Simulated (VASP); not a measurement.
Crystal: Pt.

```
Pt
1.0
     0.00000    1.96134    1.96134
     1.96134    0.00000    1.96134
     1.96134    1.96134    0.00000
Pt
1
Direct
  0.00000 0.00000 0.00000
```

| Property | Result |
| --- | --- |
| Program | VASP 6.6.1 |
| Task | relaxation of cell and atoms |
| Functional | LDA |
| Potentials or basis | VASP PAW LDA potentials, release 64 (Pt) |
| Cutoff | 500 eV |
| k mesh | 19 × 19 × 19 |
| Occupations | fermi-dirac, width 0.1 eV |
| Spin | no spin polarisation |

At the start: pressure -5.4 GPa; volume 15.09 Å³/atom.

Q: How do energy, volume and symmetry change on relaxing?

A: Over 4 steps the energy falls by 4.7 meV/atom and the volume is 14.81 Å³/atom (-1.8 %); space group Fm-3m (No. 225, to 0.1 Å) before and after.

The path:
```csv
step,energy change (eV),largest force (eV/Å),pressure (GPa),volume (Å³)
1,0.0000,0.0000,-5.37,15.09
2,0.0415,0.0000,19.64,14.01
3,-0.0047,0.0000,-0.13,14.82
4,-0.0047,0.0000,-0.01,14.81
```

Final structure:
```yaml
crystal:
  lattice:
    - [0.00000, 1.94928, 1.94928]
    - [1.94928, 0.00000, 1.94928]
    - [1.94928, 1.94928, 0.00000]
  atoms:
    - { symbol: Pt, position: [0.00000, 0.00000, 0.00000] }
```

Cost: the LDA cell relaxation behind this took 70 s of wall time on one MPI rank of Intel Xeon 8481C. Command: `mpirun -np 1 vasp_std > vasp.out`. The host was shared with other jobs.
